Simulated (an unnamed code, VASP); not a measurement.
**One calculation of MnNbO6, two programs**

```
Mn Nb O
1.0
     5.05081    0.00000    0.00000
    -2.52541    4.37413    0.00000
     0.00000   -2.91609    4.50181
Mn Nb O
1 1 6
Cartesian
  2.5254 -1.4580 2.2509
  0.0000 0.0000 0.0000
  0.5139 1.4002 1.0926
  3.5813 -0.2550 1.0926
  -1.5698 3.2290 1.0926
  2.0115 0.0579 3.4092
  -1.0559 1.7131 3.4092
  4.0952 -1.7709 3.4092
```

Alike in both runs: task single point; functional r2SCAN; k mesh 6 × 6 × 6; occupations fermi-dirac, width 0.1401 eV; no spin polarisation.

|  | VASP | unnamed code |
| --- | --- | --- |
| version | VASP 6.6.1 | unnamed code |
| potentials or method | VASP PAW PBE potentials, release 64 (Mn_pv, Nb_sv, O) | PAW plane waves |
| plane-wave cutoff (eV) | 660 | 500 |
| valence electrons in the cell | 62 | 64 |

The unnamed code gave:

```
pressure (GPa)                                                : 3.0
traceless stress, the component that is largest in VASP (GPa) : -1.22
rms of the force components (eV/Å)                            : 3.203
```

**Question.** Which values does VASP return?

**Answer.** Pressure (GPa): 2.8; traceless stress, the component that is largest in VASP (GPa): -1.18; rms of the force components (eV/Å): 3.174.

VASP's potentials were made for PBE, not for r2SCAN. Atom by atom the forces differ by 0.029 eV/Å (rms over components). With one functional, cell and mesh, what is left measures potentials, basis and numerics. VASP's potentials hold 62 valence electrons a cell and the unnamed code's 64, so a difference there can come from the potentials and not from the codes. The unnamed code's warnings: structure snapped to symmetry.
